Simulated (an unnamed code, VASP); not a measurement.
# MnS: VASP beside the unnamed code

File INCAR:

```
SYSTEM = MnS
PREC = Accurate ; ENCUT = 600
EDIFF = 1E-6 ; ISMEAR = -1
SIGMA = 0.05 ; LREAL = .False.
LASPH = .True. ; NELM = 150
ALGO = Normal ; ISIF = 3
LWAVE = .False. ; LCHARG = .False.
ISPIN = 2 ; MAGMOM = 4 0
LORBIT = 11 ; LMAXMIX = 4
LDAU = .True. ; LDAUTYPE = 2
LDAUL = 2 -1 ; LDAUU = 2 0
LDAUJ = 0 0 ; LDAUPRINT = 1
GGA = PS ; IBRION = 2
NSW = 60 ; EDIFFG = -0.01
```

Contents of KPOINTS:

```
regular mesh
0
Gamma
  9 9 9
  0 0 0
```

The input POSCAR:

```
MnS
1.0
    0.0000000000      2.4734634191      2.4734634191
    2.4734634191      0.0000000000      2.4734634191
    2.4734634191      2.4734634191      0.0000000000
Mn S
1 1
Direct
    0.0000000000      0.0000000000      0.0000000000
    0.7500000000      0.7500000000      0.7500000000
```

File input.yaml:

```yaml
crystal:
  lattice:
    - [0.0, 2.4734634191, 2.4734634191]
    - [2.4734634191, 0.0, 2.4734634191]
    - [2.4734634191, 2.4734634191, 0.0]
  atoms:
    - { symbol: Mn, position: [0.0, 0.0, 0.0], spin: 4.0 }
    - { symbol: S, position: [0.75, 0.75, 0.75] }
hamiltonian:
  xc: pbesol
  pseudopotentials: { kind: paw }
  hubbard: { sites: [{ species: Mn, l: d, u_eff: 2.0 }] }
magnetization:
  spin_polarized: true
kpoints:
  mp_grid: { grid: [9, 9, 9] }
scf:
  occupations: { method: fermi_dirac, width: 0.05 }
output:
  forces: true
  stress: true
  eigenvalues: true
relax:
  f_tol: 0.01
  max_steps: 40
  cell: { stress_tol: 0.05 }
```

Alike in both runs: task relaxation of cell and atoms; functional PBEsol; k mesh 9 × 9 × 9; occupations fermi-dirac, width 0.05 eV; collinear spin; Hubbard terms Mn d U = 2.0 eV.

|  | VASP | unnamed code |
| --- | --- | --- |
| version | VASP 6.6.1 | unnamed code |
| potentials or method | VASP PAW PBE potentials, release 64 (Mn_pv, S) | unnamed-code PAW |
| plane-wave cutoff (eV) | 600 | 420 |
| valence electrons in the cell | 19 | 21 |

```tsv
	VASP	unnamed code	unnamed code less VASP
gap on the k mesh at the Fermi level, each at its own relaxed structure (eV)	0.52	0.65	+0.132
net moment per atom (μB)	2.50	2.50	0.000
size of the moment on the site where the two differ most (μB)	4.48	4.28	-0.194
relaxed volume (Å³/atom)	22.15	22.19	+0.034
relaxed length of the cell vector where the two differ most in proportion (Å)	3.972	3.974	+0.0020
```

VASP's potentials were made for PBE, not for PBEsol. Site moments also hang on the region over which each program counts them. The programs project onto different local orbitals, so the same U acts differently, and such runs can settle in different states. VASP's potentials hold 19 valence electrons a cell and the unnamed code's 21, so a difference there can come from the potentials and not from the codes.

Noted on VASP's run: the volume moved by over 15 %. Noted on the unnamed code's run: the magnetic or orbital state may not be the lowest; the volume moved by over 15 %; odd divisions of the mesh miss points on the zone boundary, where band edges often lie, so the gap on the mesh can be too wide; the plane-wave basis is chosen anew once the cell has moved, so the energies of steps on either side of that aren't comparable.

How long it took:

|  | VASP | unnamed code |
| --- | --- | --- |
| wall time | not given | 32 s |
| run on | 1 core | 2 threads |
| processor | virtual AMD Turin | Arm Neoverse V1 |
| launch command | `mpirun -np 1 vasp_std > vasp.out` | `dft run input.yaml --threads 2 --pin off --max-ram 5632MiB --backend cpu --events-out ev --progress --plain --runs-dir out` |

Each run was timed once on a shared host, so it is rough. The unnamed code's time covers its whole relaxation, of 11 steps. The unnamed code was a development build. These times show the scale of the cost.
